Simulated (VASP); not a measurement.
**TiSi16 (a cell with a defect): single point with PBEsol**

System: TiSi16 (a cell with a defect).

```
Si Ti
1.0
     0.00000    5.43000    5.43000
     5.43000    0.00000    5.43000
     5.43000    5.43000    0.00000
Si Ti
16 1
Direct
  0.99994 0.99951 0.00017
  0.12340 0.12306 0.12357
  0.00294 0.00273 0.49707
  0.12342 0.12310 0.62975
  0.00304 0.49655 0.00308
  0.12351 0.62907 0.12364
  0.00309 0.49659 0.49719
  0.13695 0.62079 0.62110
  0.49689 0.00279 0.00304
  0.62952 0.12314 0.12360
  0.49691 0.00286 0.49711
  0.62100 0.13666 0.62112
  0.49705 0.49665 0.00315
  0.62103 0.62084 0.13698
  0.50007 0.49979 0.50009
  0.62105 0.62089 0.62109
  0.75002 0.74969 0.75011
```

| Quantity | Value |
| --- | --- |
| Program | VASP 6.6.1 |
| Task | single point |
| Functional | PBEsol |
| Potentials or basis | VASP PAW PBE potentials, release 64 (Si, Ti_sv) |
| Cutoff | 520 eV |
| k mesh | 2 × 2 × 2 |
| Occupations | gaussian, width 0.05 eV |
| Spin | no spin polarisation |
| Dipole correction | no |
| Further INCAR settings | LREAL = Auto; ALGO = Normal; EDIFF = 1e-06; NBANDS = 52 |

| Property | Result |
| --- | --- |
| Pressure | 2.1 GPa |
| Largest force | 0.008 eV/Å |
| Band gap on the k mesh | zero (bands 38 and 39 overlap by 0.41 eV) |

Forces on the atoms (eV/Å):
```
Si   0.001  0.000  0.001
Si  -0.001 -0.002 -0.001
Si  -0.001  0.001 -0.001
Si   0.002  0.001 -0.001
Si   0.001 -0.003  0.000
Si   0.001 -0.001  0.002
Si   0.004 -0.001  0.000
Si  -0.004  0.002 -0.002
Si  -0.003  0.002 -0.001
Si  -0.001  0.002  0.002
Si  -0.002  0.003 -0.002
Si   0.001 -0.003  0.000
Si   0.000 -0.001  0.004
Si  -0.002  0.001 -0.005
Si   0.001 -0.001  0.001
Si  -0.002  0.001 -0.004
Ti   0.004 -0.001  0.007
```

Levels at points of the mesh, in eV from the Fermi level:
```csv
k point,band 35,band 36,band 37,band 38,band 39,band 40
"(0.00, 0.00, 0.00)",-0.95,-0.95,-0.38,-0.38,-0.38,-0.13
"(0.50, 0.00, 0.00)",-1.30,-1.30,-0.27,0.03,0.03,0.44
"(0.00, 0.50, 0.00)",-1.30,-1.30,-0.27,0.03,0.04,0.44
"(0.00, 0.00, 0.50)",-1.30,-1.30,-0.27,0.03,0.03,0.44
"(0.50, 0.50, 0.50)",-1.30,-1.30,-0.27,0.03,0.03,0.44
"(0.50, 0.50, 0.00)",-1.94,-1.82,-0.71,-0.04,0.59,0.59
"(0.00, 0.50, 0.50)",-1.94,-1.82,-0.71,-0.04,0.59,0.59
"(0.50, 0.00, 0.50)",-1.94,-1.82,-0.71,-0.04,0.59,0.59
```

It took 3.7 min on 1 thread of Intel(R) Xeon(R) Platinum 8259CL CPU @ 2.50GHz (Skylake/Cascade Lake) (shared host), peak memory 0.49 GiB.

Caveat: the k points lie up to 0.50 Å⁻¹ apart; the PAW data sets were made with another functional, which shifts forces and pressure a little.
